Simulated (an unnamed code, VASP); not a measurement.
## Sr3Pt: VASP beside the unnamed code

```xyz
4
Lattice="5.6376 0.0000 0.0000 0.0000 5.6376 0.0000 0.0000 0.0000 5.6376" Properties=species:S:1:pos:R:3 pbc="T T T"
Sr    2.8188    0.0000    0.0000
Sr    0.0000    2.8188    0.0000
Sr    0.0000    0.0000    2.8188
Pt    2.8188    2.8188    2.8188
```

Alike in both runs: task relaxation of cell and atoms; functional PBE; k mesh 8 × 8 × 8; occupations gaussian, width 0.1 eV; no spin polarisation.

|  | VASP | unnamed code |
| --- | --- | --- |
| version | VASP 6.6.1 | unnamed code |
| potentials or method | VASP PAW PBE potentials, release 64 (Sr_sv, Pt) | scalar-relativistic, plane waves, PAW |
| plane-wave cutoff (eV) | 600 | 420 |
| valence electrons in the cell | 40 | 48 |

|  | VASP | unnamed code | unnamed code less VASP |
| --- | --- | --- | --- |
| gap on the k mesh at the Fermi level, each at its own relaxed structure (eV) | none | none | - |
| relaxed volume (Å³/atom) | 34.08 | 34.00 | -0.086 |
| relaxed length of the cell vector where the two differ most in proportion (Å) | 5.147 | 5.142 | -0.0043 |

A gap of «none» marks a metal or a gap that the smearing closes. VASP's potentials hold 40 valence electrons a cell and the unnamed code's 48, so a difference there can come from the potentials and not from the codes.

Spin-orbit coupling is off throughout. Noted on VASP's run: the volume moved by over 15 %.

Time and hardware:

- unnamed code: 51 s of wall time on 1 thread of an Arm Neoverse V1, started by `dft run input.yaml --threads 1 --pin off --max-ram 2048MiB --backend cpu --events-out ev --progress --plain --runs-dir out`.

Each time is that of a single run on a shared host, so it is rough. The unnamed code's time covers its whole relaxation, of 5 steps. The unnamed code was a development build.
